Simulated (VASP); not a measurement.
K2NaBiF6, 10 atoms in the cell. The structure is cubic, space group Fm-3m (No. 225). The conventional cell has a = 8.936 Å, b = 8.936 Å, c = 8.936 Å, α = 90.00°, β = 90.00°, γ = 90.00°. K (site symmetry -43m) has 12 F at 3.16 Å and 4 Na at 3.87 Å and 4 Bi at 3.87 Å within 4.2 Å. Within 2.9 Å of Na (site symmetry m-3m) lie 6 F at 2.23 Å. Bi (site symmetry m-3m) has 6 F at 2.24 Å within 3.0 Å. Within 2.9 Å of F (site symmetry 4mm) lie 1 Na at 2.23 Å and 1 Bi at 2.24 Å. 

| Quantity | Value |
| --- | --- |
| Program | VASP 6.6.1 |
| Task | single point |
| Functional | PBEsol |
| Potentials or basis | VASP PAW PBE potentials, release 64 (K_sv, Na_pv, Bi_d, F) |
| Cutoff | 600 eV |
| k mesh | 2 × 2 × 2 |
| Occupations | gaussian, width 0.01 eV |
| Spin | no spin polarisation |
| Dipole correction | no |
| Further INCAR settings | ALGO = Normal; EDIFF = 1e-06; NBANDS = 52 |

Potentials or basis: VASP PAW PBE potentials, release 64 (K_sv, Na_pv, Bi_d, F).

Launch:

```sh
$ cat potpaw_PBE.64/K_sv/POTCAR potpaw_PBE.64/Na_pv/POTCAR potpaw_PBE.64/Bi_d/POTCAR potpaw_PBE.64/F/POTCAR > POTCAR
$ mpirun -np 1 vasp_std > vasp.out
```

Hardware: 1 thread of Intel Xeon 8481C (shared host).

**Question.** How long does it take, and how much memory?

**Answer.** Run time: 56 s on 1 thread of Intel Xeon 8481C, on a shared host, peak memory 0.36 GiB. Counts: scf iterations 14, k points 3.
